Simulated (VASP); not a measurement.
Wanted: the native input for a VASP 6.6.1 run.

```yaml
Task: single point
Functional: PBE
Potentials_or_basis: VASP PAW PBE potentials, release 64 (F, H)
Cutoff: 520 eV
k_mesh: 1 × 1 × 1
Occupations: fermi-dirac, width 0.02 eV
Spin: no spin polarisation
Dipole_correction: no
Further_INCAR_settings: ALGO = Normal; EDIFF = 1e-06; NBANDS = 36
```

The structure of HF lies in POSCAR:

```
HF
1.0
    5.6836090000      0.0000000000      0.0000000000
    0.0000000000      5.6836090000      0.0000000000
    0.0000000000      0.0000000000      5.6836090000
F H
6 6
Direct
    0.3131636958     -0.1469136952      0.4440312485
   -0.2401994930     -0.0265676263      0.8352087556
    0.8808839595      0.2652539962      0.4155986100
    0.4109360795      0.1652999001      0.0271306489
    0.7810882135      0.6651231638      0.4814546532
    0.3391507051      0.6355292913      0.9381187200
    0.2723621558     -0.0296466558      0.3438484245
   -0.1467025617      0.0991799401      0.7588312285
    0.8472609569      0.4213168077      0.4485706177
    0.5585711473      0.1482684682     -0.0596276063
    0.6735509075      0.6900896948      0.3797587061
    0.3243361744      0.9725334730      1.0200385002
```

These files were run (other wordings do the same):

INCAR

```
ALGO = Normal
EDIFF = 1E-6
ENCUT = 520
GGA = PE
ISIF = 2
ISMEAR = -1
LASPH = True
LCHARG = True
LELF = True
LREAL = False
LVHAR = True
LWAVE = False
NBANDS = 36
NELM = 60
PREC = Accurate
SIGMA = 0.02
```

KPOINTS

```
k-points
0
Gamma
  1 1 1
```

Potentials or basis: VASP PAW PBE potentials, release 64 (F, H).

The run is started by

```sh
$ cat potpaw_PBE.64/F/POTCAR potpaw_PBE.64/H/POTCAR > POTCAR
$ mpirun -np 1 vasp_gam > vasp.out
```

Results of the run:

```yaml
Pressure: 1.1 GPa
Largest_force: 7.446 eV/Å
Band_gap_on_the_k_mesh: 2.07 eV
```

Caveat: the k points lie up to 1.11 Å⁻¹ apart.

Run time: 15 s on 1 thread of AMD EPYC 9R45 (Zen 5) (shared host), peak memory 0.19 GiB.
